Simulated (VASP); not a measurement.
# Mg3SnO4 (Pm-3m) in VASP: a series of runs

Mg3SnO4 is run at these levels: PBE; tasks: single point, relaxation of cell and atoms.

Program: VASP 6.6.1. These are calculated values, not measurements. Logs are shortened: lines on timing, memory, paths and dates and some standing lists are left out, and cuts for length are marked.

### Step 1. The cell of the first run

It takes space group Pm-3m (No. 221, cubic). The conventional cell has a = 4.585 Å, b = 4.585 Å, c = 4.585 Å, α = 90.00°, β = 90.00°, γ = 90.00°. Mg (site symmetry 4/mmm) has 6 O at 2.29 Å within 3.0 Å. Within 3.0 Å of Sn (site symmetry m-3m) lie 6 O at 2.29 Å. O (site symmetry 4/mmm) has 4 Mg at 2.29 Å and 2 Sn at 2.29 Å within 3.0 Å. Within 3.0 Å of O (site symmetry m-3m) lie 6 Mg at 2.29 Å.

### Step 2. Single point, PBE

INCAR reads:

```
PREC = Accurate
ENCUT = 600
EDIFF = 1E-6
ISMEAR = 0
SIGMA = 0.15
LREAL = F
LASPH = T
NELM = 120
ALGO = Normal
ISIF = 2
LWAVE = F
LCHARG = F
GGA = PE
NBANDS = 32
GGA_COMPAT = F
```

KPOINTS reads:

```
regular mesh
0
Gamma
  3 3 3
```

POSCAR reads:

```
Mg3SnO4
1.0
    4.5852674701      0.0000000000      0.0000000000
    0.0000000000      4.5852674701      0.0000000000
    0.0000000000      0.0000000000      4.5852674701
Mg Sn O
3 1 4
Direct
    0.5000000000      0.0000000000      0.5000000000
    0.5000000000      0.5000000000      0.0000000000
    0.0000000000      0.5000000000      0.5000000000
    0.0000000000      0.0000000000      0.0000000000
    0.5000000000      0.0000000000      0.0000000000
    0.5000000000      0.5000000000      0.5000000000
    0.0000000000      0.5000000000      0.0000000000
    0.0000000000      0.0000000000      0.5000000000
```

Potentials or basis: VASP PAW PBE potentials, release 64 (Mg, Sn_d, O).

Started as:

```
> cat potpaw_PBE.64/Mg/POTCAR potpaw_PBE.64/Sn_d/POTCAR potpaw_PBE.64/O/POTCAR > POTCAR
> mpirun -np 1 vasp_std > vasp.out
```

OUTCAR:

```text
PREC = Accurate
   ENCUT = 600
   EDIFF = 1E-6
   ISMEAR = 0
   LREAL = F
   LASPH = T
   NELM = 120
   ISIF = 2
   GGA = PE

 ion  position               nearest neighbor table
   1  0.500  0.000  0.500-   5 2.29   6 2.29   8 2.29   5 2.29   6 2.29   8 2.29   2 3.24   4 3.24
                             2 3.24   2 3.24   3 3.24   3 3.24   2 3.24   3 3.24   4 3.24   4 3.24
   2  0.500  0.500  0.000-   5 2.29   6 2.29   7 2.29   6 2.29   5 2.29   7 2.29   1 3.24   3 3.24
                             1 3.24   1 3.24   4 3.24   3 3.24   1 3.24   3 3.24   4 3.24   4 3.24
   3  0.000  0.500  0.500-   6 2.29   7 2.29   8 2.29   7 2.29   8 2.29   6 2.29   2 3.24   4 3.24
                             1 3.24   1 3.24   4 3.24   2 3.24   4 3.24   1 3.24   2 3.24   4 3.24
   4  0.000  0.000  0.000-   5 2.29   7 2.29   8 2.29   8 2.29   7 2.29   5 2.29   1 3.24   3 3.24
                             1 3.24   2 3.24   3 3.24   2 3.24   3 3.24   1 3.24   2 3.24   3 3.24
   5  0.500  0.000  0.000-   1 2.29   2 2.29   4 2.29   1 2.29   2 2.29   4 2.29
   6  0.500  0.500  0.500-   1 2.29   2 2.29   3 2.29   2 2.29   1 2.29   3 2.29
   7  0.000  0.500  0.000-   2 2.29   3 2.29   4 2.29   3 2.29   4 2.29   2 2.29
   8  0.000  0.000  0.500-   1 2.29   3 2.29   4 2.29   4 2.29   3 2.29   1 2.29

  LATTYP: Found a simple cubic cell.
 ALAT       =     4.5852674701

  Lattice vectors:

 A1 = (   4.5852674701,   0.0000000000,   0.0000000000)
 A2 = (   0.0000000000,   4.5852674701,   0.0000000000)
 A3 = (   0.0000000000,   0.0000000000,   4.5852674701)

Analysis of symmetry for initial positions (statically):
=====================================================================
 Subroutine PRICEL returns:
 Original cell was already a primitive cell.

 Routine SETGRP: Setting up the symmetry group for a
 simple cubic supercell.

 Subroutine GETGRP returns: Found 48 space group operations
 (whereof 48 operations were pure point group operations)
 out of a pool of 48 trial point group operations.

The static configuration has the point symmetry O_h .

Analysis of symmetry for dynamics (positions and initial velocities):
=====================================================================
 Subroutine PRICEL returns:
 Original cell was already a primitive cell.

 Routine SETGRP: Setting up the symmetry group for a
 simple cubic supercell.

 Subroutine GETGRP returns: Found 48 space group operations
 (whereof 48 operations were pure point group operations)
 out of a pool of 48 trial point group operations.

The dynamic configuration has the point symmetry O_h .

 Subroutine INISYM returns: Found 48 space group operations
 (whereof 48 operations are pure point group operations),
 and found     1 'primitive' translations

----------------------------------------------------------------------------------------

                                     Primitive cell

  volume of cell :      96.4038

  direct lattice vectors                    reciprocal lattice vectors
     4.585267470  0.000000000  0.000000000     0.218089786  0.000000000  0.000000000
     0.000000000  4.585267470  0.000000000     0.000000000  0.218089786  0.000000000
     0.000000000  0.000000000  4.585267470     0.000000000  0.000000000  0.218089786

  length of vectors
     4.585267470  4.585267470  4.585267470     0.218089786  0.218089786  0.218089786

  position of ions in fractional coordinates (direct lattice)
     0.500000000  0.000000000  0.500000000
     0.500000000  0.500000000  0.000000000
     0.000000000  0.500000000  0.500000000
     0.000000000  0.000000000  0.000000000
     0.500000000  0.000000000  0.000000000
     0.500000000  0.500000000  0.500000000
     0.000000000  0.500000000  0.000000000
     0.000000000  0.000000000  0.500000000

  ion indices of the primitive-cell ions
   primitive index   ion index
                 1           1
                 2           2
                 3           3
                 4           4
                 5           5
                 6           6
                 7           7
                 8           8

----------------------------------------------------------------------------------------

 KPOINTS: regular mesh

Automatic generation of k-mesh.
 Grid dimensions read from file:
 generate k-points for:    3    3    3

 Generating k-lattice:

  Cartesian coordinates                     Fractional coordinates (reciprocal lattice)
     0.072696595  0.000000000  0.000000000     0.333333333  0.000000000  0.000000000
     0.000000000  0.072696595  0.000000000     0.000000000  0.333333333  0.000000000
     0.000000000  0.000000000  0.072696595     0.000000000  0.000000000  0.333333333

  Length of vectors
     0.072696595  0.072696595  0.072696595

  Shift w.r.t. Gamma in fractional coordinates (k-lattice)
     0.000000000  0.000000000  0.000000000

 Subroutine IBZKPT returns following result:
 ===========================================

 Found      4 irreducible k-points:

 Following reciprocal coordinates:
            Coordinates               Weight
  0.000000  0.000000  0.000000      1.000000
  0.333333  0.000000  0.000000      6.000000
  0.333333  0.333333  0.000000     12.000000
  0.333333  0.333333  0.333333      8.000000
   k-points           NKPTS =      4   k-points in BZ     NKDIM =      4   number of bands    NBANDS=     32
   number of dos      NEDOS =    301   number of ions     NIONS =      8
   total plane-waves  NPLWV =  64000
   dimension x,y,z NGX =    40 NGY =   40 NGZ =   40
   dimension x,y,z NGXF=    80 NGYF=   80 NGZF=   80
   ions per type =               3   1   4
   NGX,Y,Z   is equivalent  to a cutoff of  14.50, 14.50, 14.50 a.u.
   NGXF,Y,Z  is equivalent  to a cutoff of  29.01, 29.01, 29.01 a.u.
 SYSTEM =  unknown system
   PREC   = accura    normal or accurate (medium, high low for compatibility)
   ISTART =      0    job   : 0-new  1-cont  2-samecut
   ICHARG =      2    charge: 1-file 2-atom 10-const
   ISPIN  =      1    spin polarized calculation?
   LNONCOLLINEAR =      F non collinear calculations
   LSORBIT =      F    spin-orbit coupling
   LASPH  =      T    aspherical Exc in radial PAW
   ENCUT  =  600.0 eV  44.10 Ry    6.64 a.u.   9.16  9.16  9.16*2*pi/ulx,y,z
   NELM   =    120;   NELMIN=  2; NELMDL= -5     # of ELM steps
   EDIFF  = 0.1E-05   stopping-criterion for ELM
   LREAL  =      F    real-space projection
   EDIFFG = 0.1E-04   stopping-criterion for IOM
   NSW    =      0    number of steps for IOM
   IBRION =     -1    ionic relax: 0-MD 1-quasi-New 2-CG
   NFREE  =      0    steps in history (QN), initial steepest desc. (CG)
   ISIF   =      2    stress and relaxation
   ISYM   =      2    0-nonsym 1-usesym 2-fastsym
   POTIM  = 0.5000    time-step for ionic-motion
   TEBEG  =    0.0;   TEEND  =   0.0 temperature during run
   PSTRESS=    0.0 pullay stress
   NELECT =      44.0000    total number of electrons
   NUPDOWN=      -1.0000    fix difference up-down
   EMIN   =  10.00;   EMAX   =-10.00  energy-range for DOS
   EFERMI =   0.00;   METHOD = LEGACY
   ISMEAR =     0;   SIGMA  =   0.15  broadening in eV -4-tet -1-fermi 0-gaus
   EFERMI_NEDOS =   21; number of points for ismear=-14 and -15
   IALGO  =     38    algorithm
   IMIX   =      4    mixing-type and parameters
     AMIX     =   0.40;   BMIX     =  1.00
     AMIX_MAG =   1.60;   BMIX_MAG =  1.00
  volume/ion in A,a.u.               =      12.05        81.32
  Fermi-wavevector in a.u.,A,eV,Ry     =   1.260456  2.381917 21.616249  1.588750
  Thomas-Fermi vector in A             =   2.393965
   LORBIT       =      0    0 simple, 1 ext, 2 COOP (PROOUT), +10 PAW based schemes
   GGA     = PE    functional components
   LHFCALC =     F    Hartree Fock is set to
   AEXX    =    0.0000 exact exchange contribution
   IVDW    =     0    specifies the selected vdW correction
   LEPSILON=     F    determine dielectric tensor
   LRPA    =     F    only Hartree local field effects (RPA)
 non-spin polarized calculation
 Gauss-broadening in eV      SIGMA  =   0.15
  energy-cutoff  :      600.00
  volume of cell :       96.40
 maximum number of plane-waves:      3235
 NGX is ok and might be reduce to    40

 number of electron      43.9999981 magnetization

 Free energy of the ion-electron system (eV)
  ---------------------------------------------------
  ext. energy  EPLUGINS =         0.00000000
  ---------------------------------------------------
  free energy    TOTEN  =       -44.06953929 eV

  energy without entropy =      -44.06826932  energy(sigma->0) =      -44.06890430

 E-fermi :   7.2018     XC(G=0): -10.6016

 val. band max:        6.9192961930   @ k =   0.3333   0.3333   0.3333
 cond. band min:       7.3999087817   @ k =   0.0000   0.0000   0.0000
 fundamental gap:      0.4806125887
 Fermi energy:         7.2018260765

 k-point     1 :       0.0000    0.0000    0.0000
  band No.  band energies     occupation
      1     -14.9437      2.00000
      2     -14.9437      2.00000
      3     -14.5237      2.00000
      4     -14.5237      2.00000
      5     -14.5237      2.00000
      6     -13.3130      2.00000
[... 24 lines left out ...]
     31      12.9020      0.00000
     32      16.9148      0.00000

 k-point     2 :       0.3333    0.0000    0.0000
  band No.  band energies     occupation
      1     -14.9409      2.00000
      2     -14.7971      2.00000
      3     -14.5280      2.00000
      4     -14.5280      2.00000
      5     -14.5235      2.00000
      6     -13.0185      2.00000
[... 24 lines left out ...]
     31      13.1011      0.00000
     32      14.8824      0.00000

 k-point     3 :       0.3333    0.3333    0.0000
  band No.  band energies     occupation
      1     -14.8741      2.00000
      2     -14.6905      2.00000
      3     -14.5334      2.00000
      4     -14.5279      2.00000
      5     -14.5278      2.00000
      6     -12.8137      2.00000
[... 24 lines left out ...]
     31      13.5506      0.00000
     32      13.9101      0.00000

 k-point     4 :       0.3333    0.3333    0.3333
  band No.  band energies     occupation
      1     -14.6892      2.00000
      2     -14.6892      2.00000
      3     -14.5331      2.00000
      4     -14.5328      2.00000
      5     -14.5328      2.00000
      6     -12.6840      2.00000
[... 24 lines left out ...]
     31      14.4945      0.00000
     32      14.4945      0.00000

------------------------ aborting loop because EDIFF is reached ----------------------------------------

  FORCE on cell =-STRESS in cart. coord.  units (eV):
  Direction    XX          YY          ZZ          XY          YZ          ZX
  --------------------------------------------------------------------------------------
  -------------------------------------------------------------------------------------
  Total       -0.6902173     -0.6902173     -0.6902173     -0.0000000     -0.0000000      0.0000000
  in kB      -11.4710293    -11.4710293    -11.4710293     -0.0000000     -0.0000000      0.0000000
  external PRESSURE =     -11.4710293 kB  Pullay stress =       0.0000000 kB

 VOLUME and BASIS-vectors are now :
 -----------------------------------------------------------------------------
  energy-cutoff  :      600.00
  volume of cell :       96.40
      direct lattice vectors                 reciprocal lattice vectors
     4.585267470  0.000000000  0.000000000     0.218089786  0.000000000  0.000000000
     0.000000000  4.585267470  0.000000000     0.000000000  0.218089786  0.000000000
     0.000000000  0.000000000  4.585267470     0.000000000  0.000000000  0.218089786

 POSITION                                       TOTAL-FORCE (eV/Angst)
 -----------------------------------------------------------------------------------
      2.29263      0.00000      2.29263         0.000000      0.000000      0.000000
      2.29263      2.29263      0.00000         0.000000      0.000000      0.000000
      0.00000      2.29263      2.29263         0.000000      0.000000      0.000000
      0.00000      0.00000      0.00000         0.000000      0.000000      0.000000
      2.29263      0.00000      0.00000         0.000000      0.000000      0.000000
      2.29263      2.29263      2.29263         0.000000      0.000000      0.000000
      0.00000      2.29263      0.00000         0.000000      0.000000      0.000000
      0.00000      0.00000      2.29263         0.000000      0.000000      0.000000
 -----------------------------------------------------------------------------------
    total drift:                                0.000000      0.000000     -0.000000

  FREE ENERGIE OF THE ION-ELECTRON SYSTEM (eV)
  ---------------------------------------------------
  free  energy   TOTEN  =       -44.0695392856 eV

  energy  without entropy=      -44.0682693188  energy(sigma->0) =      -44.06890430
```

Wall time 40 s (1 thread of Intel Xeon 8481C, shared host); peak memory 0.24 GiB.

Results:

| Quantity | Value |
| --- | --- |
| Free energy | -44.0695 eV |
| Pressure | -1.1 GPa |
| Band gap on the k mesh | 0.48 eV (least direct gap 2.39 eV) |

Levels at points of the mesh, in eV from the valence-band top:
```csv
k point,band 20,band 21,band 22,band 23,band 24,band 25
"(0.00, 0.00, 0.00)",-3.82,-3.82,-3.82,0.48,3.68,3.68
```

Caveat: the k points lie up to 0.46 Å⁻¹ apart; semilocal functionals underestimate gaps, and a narrow one can read as zero; spin-orbit coupling is left out, which moves the levels of the heavy elements; an odd mesh through Γ misses points on the zone boundary, where band edges can lie.

(Part 1 of 2 ends here.)
